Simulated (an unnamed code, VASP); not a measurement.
## One calculation of Ga2Sb2CO, two programs

```
Sb Ga O C
1.0
     4.33438    0.00000    0.00000
    -2.16719    3.75368    0.00000
     0.00000    0.00000   23.31974
Sb Ga O C
2 2 1 1
Direct
  0.00000 0.00000 0.17153
  0.33333 0.66667 0.33016
  0.33333 0.66667 0.20947
  0.66667 0.33333 0.36320
  0.55556 0.77778 0.49614
  0.55556 0.77778 0.54545
```

Alike in both runs: task single point; functional PBE; dispersion D3(BJ); k mesh 6 × 6 × 1; occupations gaussian, width 0.1 eV; no spin polarisation.

```csv
,VASP,unnamed code
version,VASP 6.6.1,unnamed code
potentials or method,"VASP PAW PBE potentials, release 64 (Sb, Ga_d, O, C)","scalar-relativistic, plane waves, PAW"
plane-wave cutoff (eV),520,420
valence electrons in the cell,46,66
```

```tsv
	VASP	unnamed code	unnamed code less VASP
gap on the k mesh at the Fermi level (eV)	0.02	0.02	-0.004
least direct gap on the mesh (eV)	0.17	0.17	+0.004
rms of the force components (eV/Å)	0.230	0.499	+0.2691
```

One of these differences is far larger than is usual between the two programs; its cause wasn't traced. VASP's potentials hold 46 valence electrons a cell and the unnamed code's 66, so a difference there can come from the potentials and not from the codes.

Spin-orbit coupling is off throughout. Noted on VASP's run: the standard files for N, O and F lose accuracy on very short bonds.

Time and hardware:

- unnamed code: 21 s of wall time on 1 thread of an Arm Neoverse V2, started by `dft run input.yaml --threads 1 --pin off --max-ram 3072MiB --backend cpu --events-out ev --progress --plain --runs-dir out`.

Each time is that of a single run on a host shared with other jobs, which can slow it. A time includes anything else that the run computed. The unnamed code was a development build. These times show the scale of the cost.
